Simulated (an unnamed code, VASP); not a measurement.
# SnSe: VASP beside the unnamed code

The input POSCAR:

```
SnSe
1.0
    3.9264755026      0.0000000000      0.0000000000
    0.0000000000      3.9264755026      0.0000000000
    0.0000000000      0.0000000000     13.0914357155
Sn Se
2 2
Direct
    0.5000000000      0.0000000000      0.3722291100
    0.0000000000      0.5000000000      0.6277708900
    0.5000000000      0.0000000000      0.6160394900
    0.0000000000      0.5000000000      0.3839605100
```

Contents of INCAR.step1:

```
SYSTEM = SnSe
PREC     = Accurate       ! precision mode
ENCUT    = 520            ! plane-wave cutoff, eV
ISMEAR   = 0              ! smearing method
SIGMA    = 0.05           ! smearing width, eV
LREAL    = .False.        ! projectors in reciprocal space
LASPH    = .True.         ! aspherical terms in the spheres
NELM     = 60             ! most SCF steps
NBANDS   = 28             ! bands
GGA      = PE             ! functional
ALGO     = Normal         ! electronic algorithm
EDIFF    = 1E-4           ! SCF threshold, eV
LWAVE    = .True.         ! write WAVECAR
LCHARG   = .False.        ! write CHGCAR
```

Contents of INCAR.step2:

```
SYSTEM = SnSe
PREC     = Accurate       ! precision mode
ENCUT    = 520            ! plane-wave cutoff, eV
EDIFF    = 1E-7           ! SCF threshold, eV
ISMEAR   = 0              ! smearing method
SIGMA    = 0.05           ! smearing width, eV
LREAL    = .False.        ! projectors in reciprocal space
LASPH    = .True.         ! aspherical terms in the spheres
NELM     = 60             ! most SCF steps
ALGO     = Normal         ! electronic algorithm
ISIF     = 2              ! what is computed and relaxed
LWAVE    = .False.        ! write WAVECAR
LCHARG   = .False.        ! write CHGCAR
METAGGA  = R2SCAN         ! meta-GGA
LMIXTAU  = .True.       
NBANDS   = 28             ! bands
ISTART   = 1
```

KPOINTS

```
regular mesh
0
Gamma
  8 8 4
  0 0 0
```

Input for the unnamed code:

```yaml
crystal:
  lattice:
    - [3.9264755026, 0.0, 0.0]
    - [0.0, 3.9264755026, 0.0]
    - [0.0, 0.0, 13.0914357155]
  atoms:
    - { symbol: Sn, position: [0.5, 0.0, 0.37222911] }
    - { symbol: Sn, position: [0.0, 0.5, 0.62777089] }
    - { symbol: Se, position: [0.5, 0.0, 0.61603949] }
    - { symbol: Se, position: [0.0, 0.5, 0.38396051] }
basis:
  ecutwfc: 500
kpoints:
  mp_grid: { grid: [8, 8, 4] }
hamiltonian:
  xc: r2scan
scf:
  occupations: { method: gaussian, width: 0.05 }
output:
  forces: true
  stress: true
  eigenvalues: true
```

Alike in both runs: task single point; functional r2SCAN; k mesh 8 × 8 × 4; occupations gaussian, width 0.05 eV; no spin polarisation.

|  | VASP | unnamed code |
| --- | --- | --- |
| version | VASP 6.6.1 | unnamed code |
| potentials or method | VASP PAW PBE potentials, release 64 (Sn_d, Se) | scalar-relativistic, plane waves, PAW |
| plane-wave cutoff (eV) | 520 | 500 |
| valence electrons in the cell | 40 | 60 |

```tsv
	VASP	unnamed code	unnamed code less VASP
gap on the k mesh at the Fermi level (eV)	0.34	0.35	+0.010
least direct gap on the mesh (eV)	0.55	0.56	+0.014
rms of the force components (eV/Å)	0.316	0.320	+0.0044
```

VASP's potentials were made for PBE, not for r2SCAN. Atom by atom the forces differ by 0.005 eV/Å (rms over components). With one functional, cell and mesh, what is left measures potentials, basis and numerics. VASP's potentials hold 40 valence electrons a cell and the unnamed code's 60, so a difference there can come from the potentials and not from the codes.

How long it took:

- unnamed code: 18 s of wall time on 1 thread of an Intel Xeon 6975P-C (Granite Rapids), started by `dft run input.yaml --threads 1 --pin off --max-ram 2560MiB --backend cpu --events-out ev --progress --plain --runs-dir out`.

Each time is that of a single run on a shared host, so it is rough. A time includes anything else that the run computed. The unnamed code was a development build.
